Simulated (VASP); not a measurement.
Write the native input for VASP 6.6.1 that does the following.

```
Task                   : single point
Functional             : PBE
Potentials or basis    : VASP PAW PBE potentials, release 64 (Mo_sv, S)
Cutoff                 : 500 eV
k mesh                 : 6 × 6 × 2
Occupations            : gaussian, width 0.01 eV
Spin                   : no spin polarisation
Dipole correction      : no
Further INCAR settings : ALGO = Normal; EDIFF = 1e-06; NBANDS = 35
```

The structure of MoS2 lies in POSCAR:

```
MoS2
1.0
    3.1730194941      0.0000000000      0.0000000000
   -1.5865097470      2.7479154886      0.0000000000
    0.0000000000      0.0000000000     12.4359056939
Mo S
2 4
Direct
    0.3333333333      0.6666666667      0.2500000000
    0.6666666667      0.3333333333      0.7500000000
    0.3333333333      0.6666666667      0.6249005388
    0.6666666667      0.3333333333      0.1249005388
    0.3333333333      0.6666666667      0.8750994612
    0.6666666667      0.3333333333      0.3750994612
```

The input as run:

INCAR

```
  PREC = Accurate
  ENCUT = 500
  EDIFF = 1E-6
  ISMEAR = 0
  SIGMA = 0.01
  LREAL = F
  LASPH = T
  NELM = 120
  ALGO = Normal
  ISIF = 2
  LWAVE = F
  LCHARG = F
  GGA = PE
  NBANDS = 35
  GGA_COMPAT = F
```

KPOINTS

```
Automatic mesh
0
Gamma
  6 6 2
```

Potentials or basis: VASP PAW PBE potentials, release 64 (Mo_sv, S).

Run with:

```console
$ cat potpaw_PBE.64/Mo_sv/POTCAR potpaw_PBE.64/S/POTCAR > POTCAR
$ mpirun -np 1 vasp_std > vasp.out
```

Results of the run:

* Pressure: 2.3 GPa
* Largest force: 0.102 eV/Å
* Band gap on the k mesh: 0.95 eV (least direct gap 1.64 eV)

Caveat: this functional lacks dispersion, which binds layers or chains, so the pressure and a relaxed spacing across them are unreliable.

It took 66 s on 1 thread of Intel(R) Xeon(R) Processor (Emerald Rapids), with other jobs on the host, peak memory 0.23 GiB.
